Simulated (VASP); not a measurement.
# SmBeB4 (P6/mmm) in VASP: further runs, part 2 of 3

VASP 6.6.1. The steps go on from the part before.

**3. Single point, PBE**

Input file INCAR:

```
SYSTEM = SmBeB4
PREC = Accurate
ENCUT = 520
EDIFF = 1E-6
ISMEAR = 0
SIGMA = 0.1
LREAL = .FALSE.
LASPH = .TRUE.
NELM = 100
ALGO = Normal
ISIF = 2
LWAVE = .FALSE.
LCHARG = .FALSE.
GGA = PE
NBANDS = 24
```

Input file KPOINTS:

```
regular mesh
0
G
  6 6 4
  0 0 0
```

Input file POSCAR:

```
SmBeB4
1.0
    3.1200450876     -0.0000000029      0.0000000000
   -1.5600225413      2.7020383082      0.0000000000
    0.0000000000      0.0000000000      6.8174754336
Sm Be B
1 1 4
Direct
    0.0000000000      0.0000000000      0.5000000000
    0.0000000000      0.0000000000      0.0000000000
    0.3333333333      0.6666666667      0.8044836459
    0.3333333333      0.6666666667      0.1955163541
    0.6666666667      0.3333333333      0.8044836459
    0.6666666667      0.3333333333      0.1955163541
```

Potentials or basis: VASP PAW PBE potentials, release 64 (Sm, Be, B).

Started as:

```
$ cat potpaw_PBE.64/Sm/POTCAR potpaw_PBE.64/Be/POTCAR potpaw_PBE.64/B/POTCAR > POTCAR
$ mpirun -np 1 vasp_std > vasp.out
```

OUTCAR:

```text
SYSTEM = SmBeB4
   PREC = Accurate
   ENCUT = 520
   EDIFF = 1E-6
   ISMEAR = 0
   LREAL = .FALSE.
   LASPH = .TRUE.
   NELM = 100
   ISIF = 2
   GGA = PE

 ion  position               nearest neighbor table
   1  0.000  0.000  0.500-   3 2.75   4 2.75   5 2.75   6 2.75   3 2.75   4 2.75   5 2.75   6 2.75
                             5 2.75   6 2.75   3 2.75   4 2.75
   2  0.000  0.000  0.000-   3 2.24   4 2.24   5 2.24   6 2.24   3 2.24   4 2.24   5 2.24   6 2.24
                             5 2.24   6 2.24   3 2.24   4 2.24
   3  0.333  0.667  0.804-   5 1.80   5 1.80   5 1.80   2 2.24   2 2.24   2 2.24   1 2.75   1 2.75
                             1 2.75
   4  0.333  0.667  0.196-   6 1.80   6 1.80   6 1.80   2 2.24   2 2.24   2 2.24   1 2.75   1 2.75
                             1 2.75
   5  0.667  0.333  0.804-   3 1.80   3 1.80   3 1.80   2 2.24   2 2.24   2 2.24   1 2.75   1 2.75
                             1 2.75
   6  0.667  0.333  0.196-   4 1.80   4 1.80   4 1.80   2 2.24   2 2.24   2 2.24   1 2.75   1 2.75
                             1 2.75

  LATTYP: Found a hexagonal cell.
 ALAT       =     3.1200450876
 C/A-ratio  =     2.1850567034

  Lattice vectors:

[... 186 lines left out ...]
 cond. band min:       6.2053632933   @ k =   0.3333  -0.0000   0.0000
 fundamental gap:      0.0349129068
 Fermi energy:         6.1947323399

 k-point     1 :       0.0000    0.0000    0.0000
  band No.  band energies     occupation
      1     -33.0493      2.00000
      2     -13.2462      2.00000
      3     -11.3978      2.00000
      4     -11.3978      2.00000
      5      -7.0531      2.00000
      6      -4.0635      2.00000
[... 556 lines left out ...]
     23      12.5167      0.00000
     24      13.0005      0.00000

------------------------ aborting loop because EDIFF is reached ----------------------------------------

  FORCE on cell =-STRESS in cart. coord.  units (eV):
  Direction    XX          YY          ZZ          XY          YZ          ZX
  --------------------------------------------------------------------------------------
  -------------------------------------------------------------------------------------
  Total       -3.9479219     -3.9479219     -2.0732027      0.0000000      0.0000000      0.0000000
  in kB     -110.0533289   -110.0533289    -57.7931535      0.0000000      0.0000000      0.0000000
  external PRESSURE =     -92.6332704 kB  Pullay stress =       0.0000000 kB

 VOLUME and BASIS-vectors are now :
 -----------------------------------------------------------------------------
  energy-cutoff  :      520.00
  volume of cell :       57.47
      direct lattice vectors                 reciprocal lattice vectors
     3.120045088 -0.000000003  0.000000000     0.320508189  0.185045489  0.000000000
    -1.560022541  2.702038308  0.000000000     0.000000000  0.370090978  0.000000000
     0.000000000  0.000000000  6.817475434     0.000000000  0.000000000  0.146681863

 POSITION                                       TOTAL-FORCE (eV/Angst)
 -----------------------------------------------------------------------------------
      0.00000      0.00000      3.40874        -0.000000     -0.000000     -0.000000
      0.00000      0.00000      0.00000        -0.000000     -0.000000     -0.000000
      0.00000      1.80136      5.48455        -0.000000      0.000000     -0.228225
      0.00000      1.80136      1.33293         0.000000      0.000000      0.228225
      1.56002      0.90068      5.48455         0.000000      0.000000     -0.228225
      1.56002      0.90068      1.33293         0.000000     -0.000000      0.228225
 -----------------------------------------------------------------------------------
    total drift:                                0.000000     -0.000000     -0.000000

  FREE ENERGIE OF THE ION-ELECTRON SYSTEM (eV)
  ---------------------------------------------------
  free  energy   TOTEN  =       -36.3255992629 eV

  energy  without entropy=      -36.2338856677  energy(sigma->0) =      -36.27974247
```

stdout:

```text
POSCAR found type information on POSCAR SmBeB
 POSCAR found :  3 types and       6 ions
 scaLAPACK will be used
 LDA part: xc-table for (Slater+PW92), standard interpolation
 POSCAR, INCAR and KPOINTS ok, starting setup
 FFT: planning ... GRIDC
 FFT: planning ... GRID_SOFT
 FFT: planning ... GRID
 WAVECAR not read
 entering main loop
```

It took 61 s on 1 thread of Intel Xeon 6975P-C (Granite Rapids), shared host; peak memory 0.2 GiB.

What came out:

| Quantity | Value |
| --- | --- |
| Free energy | -36.3256 eV |
| Pressure | -9.3 GPa |
| Largest force | 0.228 eV/Å |
| Band gap on the k mesh | zero (band 15 reaches 6.28 eV, above the bottom of band 16 at 6.13 eV) |

Forces on the atoms (eV/Å):
```
Sm   0.000  0.000  0.000
Be   0.000  0.000  0.000
B    0.000  0.000 -0.228
B    0.000  0.000  0.228
B    0.000  0.000 -0.228
B    0.000  0.000  0.228
```

Caveat: the k points lie up to 0.39 Å⁻¹ apart; spin-orbit coupling is left out, which moves the levels of the heavy elements; without U or exact exchange the f levels are misplaced, which can close gaps and shift moments and volumes. Spin polarisation is off, so any magnetic state and its effect on volume and gap are missing.

**4. Relaxation of cell and atoms, PBE**

Input file INCAR:

```
  ALGO = Normal
  EDIFF = 1E-6
  EDIFFG = -0.04
  ENCUT = 600
  GGA = PE
  IBRION = 2
  ISIF = 3
  ISMEAR = 0
  LASPH = T
  LCHARG = F
  LREAL = F
  LWAVE = F
  NELM = 100
  NSW = 90
  PREC = Accurate
  SIGMA = 0.1
```

Input file KPOINTS:

```
k-points
0
Gamma
  6 6 4
```

Input file POSCAR:

```
SmBeB4
1.0
    3.1425963700      0.0000000000      0.0000000000
   -1.5712981800      2.7215682900      0.0000000000
    0.0000000000      0.0000000000      6.7182204200
Sm Be B
1 1 4
Direct
    0.0000000000      0.0000000000      0.5000000000
    0.0000000000      0.0000000000      0.0000000000
    0.3333333300      0.6666666700      0.7407687300
    0.3333333300      0.6666666700      0.2592312700
    0.6666666700      0.3333333300      0.7407687300
    0.6666666700      0.3333333300      0.2592312700
```

Started as:

```
$ cat potpaw_PBE.64/Sm/POTCAR potpaw_PBE.64/Be/POTCAR potpaw_PBE.64/B/POTCAR > POTCAR
$ mpirun -np 1 vasp_std > vasp.out
```

It took 14 min on 1 thread of Intel Xeon 6975P-C (Granite Rapids), shared host; peak memory 0.23 GiB.

The run converged. Its results:

| Item | Value |
| --- | --- |
| Free energy | -36.4446 eV |
| Relaxed volume | 9.04 Å³/atom |
| Relaxed cell | a = 3.044 Å, b = 3.044 Å, c = 6.760 Å, α = 90.00°, β = 90.00°, γ = 120.00° |
| Space group after relaxing (to 0.05 Å) | P6/mmm (No. 191) |
| Energy gained by relaxing | 342.9 meV/atom |
| Ionic steps | 9 |
| Pressure after relaxing | 0.5 GPa |
| Largest force after relaxing | 0.026 eV/Å |
| Band gap on the k mesh | zero (band 15 reaches 6.67 eV, above the bottom of band 16 at 6.51 eV) |

Forces in eV/Å, atoms in the order of the input:
```
Sm   0.000  0.000  0.000
Be   0.000  0.000  0.000
B    0.000  0.000 -0.026
B    0.000  0.000  0.026
B    0.000  0.000 -0.026
B    0.000  0.000  0.026
```

Stress tensor (GPa, compression positive):
```
0.39 0.00 0.00
0.00 0.39 0.00
0.00 0.00 0.62
```

The path:
```tsv
step	energy change (eV)	largest force (eV/Å)	pressure (GPa)	volume (Å³)
1	0.0000	2.4678	9.79	57.46
2	-1.0312	1.3403	-22.77	62.46
3	-0.8674	1.2278	-11.15	62.59
4	-1.6107	0.9832	-5.04	58.05
5	-1.9386	0.5243	5.87	53.47
6	-2.0471	0.0070	-0.42	54.83
7	-2.0471	0.0101	-0.56	54.84
8	-2.0554	0.0187	0.01	54.57
9	-2.0572	0.0258	0.47	54.23
```

Final structure:
```yaml
crystal:
  lattice:
    - [3.04364, 0.00000, 0.00000]
    - [-1.52182, 2.63587, 0.00000]
    - [0.00000, 0.00000, 6.75953]
  atoms:
    - { symbol: Sm, position: [0.00000, 0.00000, 0.50000] }
    - { symbol: Be, position: [0.00000, 0.00000, 0.00000] }
    - { symbol: B, position: [0.33333, 0.66667, 0.80121] }
    - { symbol: B, position: [0.33333, 0.66667, 0.19879] }
    - { symbol: B, position: [0.66667, 0.33333, 0.80121] }
    - { symbol: B, position: [0.66667, 0.33333, 0.19879] }
```

Levels at points of the mesh, in eV from the Fermi level:
```
           k point  band 11  band 12  band 13  band 14  band 15  band 16  band 17  band 18  band 19
(0.00, 0.00, 0.00)    -0.52    -0.50    -0.50    -0.33     0.05     0.05     0.29     0.50     0.95
(0.50, 0.00, 0.00)    -2.59    -2.50    -0.71    -0.54    -0.10     0.10     0.24     0.29     0.36
(0.00, 0.00, 0.50)    -0.52    -0.12    -0.12    -0.11     0.06     0.06     0.50     0.54     0.54
(0.50, 0.00, 0.50)    -2.22    -1.96    -0.86    -0.18    -0.09     0.21     0.28     0.29     0.37
```

Caveat: the k points lie up to 0.40 Å⁻¹ apart in the final cell; the electronic state changed during the relaxation; spin-orbit coupling is left out, which moves the levels of the heavy elements; without U or exact exchange the f levels are misplaced, which can close gaps and shift moments and volumes.

[end of part 2 of 3]
